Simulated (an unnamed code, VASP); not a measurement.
**Two plane-wave programs on ZnBrF**

File INCAR:

```
SYSTEM = ZnBrF
PREC = Accurate
ENCUT = 600
EDIFF = 1E-6
ISMEAR = 0
SIGMA = 0.1
LREAL = .False.
LASPH = .True.
NELM = 80
ALGO = Normal
ISIF = 3
LWAVE = .False.
LCHARG = .False.
GGA = PE
IBRION = 2
NSW = 90
EDIFFG = -0.04
```

The input KPOINTS:

```
regular mesh
0
Gamma
  6 6 4
  0 0 0
```

POSCAR

```
ZnBrF
1.0
    3.5245721000      0.0000000000      0.0000000000
    0.0000000000      3.5245721000      0.0000000000
    0.0000000000      0.0000000000      4.9844976700
Zn Br F
2 2 2
Direct
    0.5000000000      0.0000000000      0.7500000000
    0.0000000000      0.5000000000      0.2500000000
    0.5000000000      0.5000000000      0.5000000000
    0.0000000000      0.0000000000      0.5000000000
    0.0000000000      0.0000000000      0.0000000000
    0.5000000000      0.5000000000      0.0000000000
```

Input for the unnamed code:

```yaml
crystal:
  lattice:
    - [3.5245721, 0.0, 0.0]
    - [0.0, 3.5245721, 0.0]
    - [0.0, 0.0, 4.98449767]
  atoms:
    - { symbol: Zn, position: [0.5, 0.0, 0.75] }
    - { symbol: Zn, position: [0.0, 0.5, 0.25] }
    - { symbol: Br, position: [0.5, 0.5, 0.5] }
    - { symbol: Br, position: [0.0, 0.0, 0.5] }
    - { symbol: F, position: [0.0, 0.0, 0.0] }
    - { symbol: F, position: [0.5, 0.5, 0.0] }
basis:
  ecutwfc: 420
kpoints:
  mp_grid: { grid: [6, 6, 4] }
hamiltonian:
  xc: pbe
scf:
  occupations: { method: gaussian, width: 0.1 }
  lower_state_search: "off"
output:
  forces: true
  stress: true
  eigenvalues: true
relax:
  adjacent_minimum: "off"
  f_tol: 0.04
  max_steps: 70
  cell: { stress_tol: 0.4 }
```

Alike in both runs: task relaxation of cell and atoms; functional PBE; k mesh 6 × 6 × 4; occupations gaussian, width 0.1 eV; no spin polarisation.

|  | VASP | unnamed code |
| --- | --- | --- |
| version | VASP 6.6.1 | unnamed code |
| potentials or method | VASP PAW PBE potentials, release 64 (Zn, Br, F), cutoff 600 eV | scalar-relativistic, plane waves, PAW |
| valence electrons in the cell | 52 | 52 |

|  | VASP | unnamed code | unnamed code less VASP |
| --- | --- | --- | --- |
| gap on the k mesh at the Fermi level, each at its own relaxed structure (eV) | none | none | - |
| relaxed volume (Å³/atom) | 17.70 | 18.28 | +0.576 |
| relaxed cell length with the largest relative difference (Å) | 4.292 | 4.349 | +0.0564 |

A gap of «none» marks a metal or a gap that the smearing closes.

Noted on VASP's run: the volume moved by over 15 %.

How long it took:

|  | unnamed code | VASP |
| --- | --- | --- |
| wall time | 59 s | not given |
| run on | 1 thread | 1 core |
| processor | Intel Xeon Platinum 8375C (Ice Lake) | Intel Xeon 6975P-C (Granite Rapids) |
| launch command | `dft run input.yaml --threads 1 --pin off --max-ram 2048MiB --backend cpu --events-out ev --progress --plain --runs-dir out` | `mpirun -np 1 vasp_std > vasp.out` |

Each time is that of a single run on a host shared with other jobs, which can slow it. The unnamed code's time covers its whole relaxation, of 13 steps. The unnamed code was a development build.
